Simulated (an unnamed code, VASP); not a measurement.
**One calculation of Ga2AsP, two programs**

The input POSCAR:

```
Ga2AsP
1.0
    3.8510742978      0.0000000000      0.0000000000
    0.0000000000      3.8510742978      0.0000000000
    0.0000000000      0.0000000000      5.4398194059
P Ga As
1 2 1
Direct
    0.0000000000      0.0000000000      0.0000000000
    0.0000000000      0.5000000000      0.7585251818
    0.5000000000      0.0000000000      0.2414748182
    0.5000000000      0.5000000000      0.5000000000
```

Contents of INCAR.step1:

```
PREC = Accurate
ENCUT = 520
ISMEAR = 0
SIGMA = 0.01
LREAL = False
LASPH = True
NELM = 60
NBANDS = 26
GGA = PE
ALGO = Normal
EDIFF = 1E-4
LWAVE = True
LCHARG = False
```

INCAR.step2

```
PREC = Accurate
ENCUT = 520
EDIFF = 1E-6
ISMEAR = 0
SIGMA = 0.01
LREAL = False
LASPH = True
NELM = 60
ALGO = Normal
ISIF = 2
LWAVE = False
LCHARG = False
METAGGA = R2SCAN
LMIXTAU = True
NBANDS = 26
ISTART = 1
```

The input KPOINTS:

```
Automatic mesh
0
Gamma
  6 6 4
```

Input for the unnamed code:

```yaml
crystal:
  lattice:
    - [3.8510742978, 0.0, 0.0]
    - [0.0, 3.8510742978, 0.0]
    - [0.0, 0.0, 5.4398194059]
  atoms:
    - { symbol: P, position: [0.0, 0.0, 0.0] }
    - { symbol: Ga, position: [0.0, 0.5, 0.7585251818] }
    - { symbol: As, position: [0.5, 0.5, 0.5] }
    - { symbol: Ga, position: [0.5, 0.0, 0.2414748182] }
kpoints:
  mp_grid: { grid: [6, 6, 4] }
hamiltonian:
  xc: r2scan
scf:
  occupations: { method: fixed }
  n_extra_bands: 5
output:
  forces: true
  stress: true
  eigenvalues: true
```

Alike in both runs: task single point; functional r2SCAN; k mesh 6 × 6 × 4; no spin polarisation.

```csv
,VASP,unnamed code
version,VASP 6.6.1,unnamed code
potentials or method,"VASP PAW PBE potentials, release 64 (P, Ga_d, As)","plane waves, PAW"
plane-wave cutoff (eV),520,500
occupations,"gaussian, width 0.01 eV",fixed
valence electrons in the cell,36,46
```

VASP gave:

| Quantity | Value |
| --- | --- |
| gap on the k mesh at the Fermi level (eV) | 1.42 |
| pressure (GPa) | 5.8 |
| rms of the force components (eV/Å) | 0.014 |

Question: Estimate the unnamed code's values.

Answer: gap on the k mesh at the Fermi level (eV): 1.42; pressure (GPa): 5.7; rms of the force components (eV/Å): 0.012.

VASP's potentials were made for PBE, not for r2SCAN. VASP's potentials hold 36 valence electrons a cell and the unnamed code's 46, so a difference there can come from the potentials and not from the codes.

Cost of the runs:

|  | unnamed code | VASP |
| --- | --- | --- |
| wall time | 6.6 s | not given |
| run on | 2 threads | 1 core |
| processor | Arm Neoverse V2 | Intel Xeon 6975P-C (Granite Rapids) |
| launch command | `dft run input.yaml --threads 2 --pin off --max-ram 2764MiB --backend cpu --events-out ev --progress --plain --runs-dir out` | `mpirun -np 1 vasp_std > vasp.out` |

Each run was timed once on a shared host, so it is rough. A time includes anything else that the run computed. The unnamed code was a development build. These times show the scale of the cost.
